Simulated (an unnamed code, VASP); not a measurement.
## CuO: VASP beside the unnamed code

The input POSCAR:

```
CuO
1.0
    2.9359761050      0.0000000000      0.0000000000
    0.0398390851      2.9357502767      0.0000000000
    0.0178385202      0.0175831220      5.2778618209
Cu O
2 2
Direct
    0.0000000000      0.5000000000      0.0000000000
    0.5000000000      0.0000000000      0.5000000000
    0.9984239700      0.0016717800      0.7498871000
    0.0015760300      0.9983282200      0.2501129000
```

The input INCAR.step1:

```
SYSTEM = CuO
PREC = Accurate
ENCUT = 520
ISMEAR = -1
SIGMA = 0.05
LREAL = .False.
LASPH = .True.
NELM = 100
NBANDS = 25
GGA = PE
ALGO = Normal
EDIFF = 1E-4
LWAVE = .True.
LCHARG = .False.
```

The input INCAR.step2:

```
SYSTEM = CuO
PREC = Accurate
ENCUT = 520
EDIFF = 1E-6
ISMEAR = -1
SIGMA = 0.05
LREAL = .False.
LASPH = .True.
NELM = 100
ALGO = Normal
ISIF = 2
LWAVE = .False.
LCHARG = .True.
METAGGA = R2SCAN
LMIXTAU = .True.
LELF = .True.
LVHAR = .True.
NBANDS = 25
ISTART = 1
```

KPOINTS

```
Automatic mesh
0
Gamma
  9 9 5
  0 0 0
```

The input input.yaml:

```yaml
crystal:
  lattice:
    - [2.935976105, 0.0, 0.0]
    - [0.0398390851, 2.9357502767, 0.0]
    - [0.0178385202, 0.017583122, 5.2778618209]
  atoms:
    - { symbol: Cu, position: [0.0, 0.5, 0.0] }
    - { symbol: Cu, position: [0.5, 0.0, 0.5] }
    - { symbol: O, position: [0.99842397, 0.00167178, 0.7498871] }
    - { symbol: O, position: [0.00157603, 0.99832822, 0.2501129] }
hamiltonian:
  xc: r2scan
  pseudopotentials: { kind: paw }
kpoints:
  mp_grid: { grid: [9, 9, 5] }
scf:
  occupations: { method: fermi_dirac, width: 0.05 }
output:
  forces: true
  stress: true
  eigenvalues: true
  write_density: true
  write_potential: true
  elf: true
  volumetric_format: npy
```

Alike in both runs: task single point; functional r2SCAN; k mesh 9 × 9 × 5; occupations fermi-dirac, width 0.05 eV; no spin polarisation.

```csv
,VASP,unnamed code
version,VASP 6.6.1,unnamed code
potentials or method,"VASP PAW PBE potentials, release 64 (Cu, O)",unnamed-code PAW
plane-wave cutoff (eV),520,500
valence electrons in the cell,34,50
```

```tsv
	VASP	unnamed code	unnamed code less VASP
gap on the k mesh at the Fermi level (eV)	none	none	-
pressure (GPa)	-8.6	-9.5	-0.84
traceless stress, the component that is largest in VASP (GPa)	-3.82	-4.15	-0.325
rms of the force components (eV/Å)	0.006	0.006	+0.0001
```

VASP's potentials were made for PBE, not for r2SCAN. Atom by atom the forces differ by 0.000 eV/Å (rms over components). A gap of «none» marks a metal or a gap that the smearing closes. VASP's potentials hold 34 valence electrons a cell and the unnamed code's 50, so a difference there can come from the potentials and not from the codes.

Run times:

- unnamed code: 17 s of wall time on 2 threads of an Arm Neoverse V2, started by `dft run input.yaml --threads 2 --pin off --max-ram 5632MiB --backend cpu --events-out ev --progress --plain --runs-dir out`.

Each run was timed once on a host shared with other jobs, which can slow it. A run may also have computed things that aren't shown. The unnamed code was a development build.
